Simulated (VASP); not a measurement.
**Ba2H3I: single point with LDA**

Ba2H3I:

```
Ba H I
1.0
     4.31949    0.00000    0.00000
    -2.15974    3.74079    0.00000
     0.00000    0.00000    7.62530
Ba H I
2 3 1
Direct
  0.66667 0.33333 0.68709
  0.33333 0.66667 0.31291
  0.66667 0.33333 0.35059
  0.33333 0.66667 0.64941
  0.00000 0.00000 0.50000
  0.00000 0.00000 0.00000
```

```json
{
 "Program": "VASP 6.6.1",
 "Task": "single point",
 "Functional": "LDA",
 "Potentials or basis": "VASP PAW LDA potentials, release 64 (Ba_sv, H, I)",
 "Cutoff": "520 eV",
 "k mesh": "5 × 5 × 3",
 "Occupations": "gaussian, width 0.01 eV",
 "Spin": "no spin polarisation",
 "Dipole correction": "no",
 "Further INCAR settings": "ALGO = Normal; EDIFF = 1e-07; NBANDS = 24"
}
```

```yaml
Pressure: 2.8 GPa
Largest_force: 0.068 eV/Å
Band_gap_on_the_k_mesh: 1.94 eV (least direct gap 2.30 eV)
```

Forces in eV/Å, atoms in the order of the input:
```
Ba   0.000  0.000  0.068
Ba   0.000  0.000 -0.068
H    0.000  0.000 -0.015
H    0.000  0.000  0.015
H    0.000  0.000  0.000
I    0.000  0.000  0.000
```

Levels at points of the mesh, in eV from the valence-band top:
```csv
k point,band 13,band 14,band 15,band 16,band 17,band 18
"(0.00, 0.00, 0.00)",-2.53,-2.34,-0.04,2.37,2.49,2.49
```

It took 35 s on 1 thread of Intel Xeon 8481C (shared host), peak memory 0.21 GiB.

Caveat: spin-orbit coupling is left out, which moves the levels of the heavy elements. A k mesh can miss the band edges.
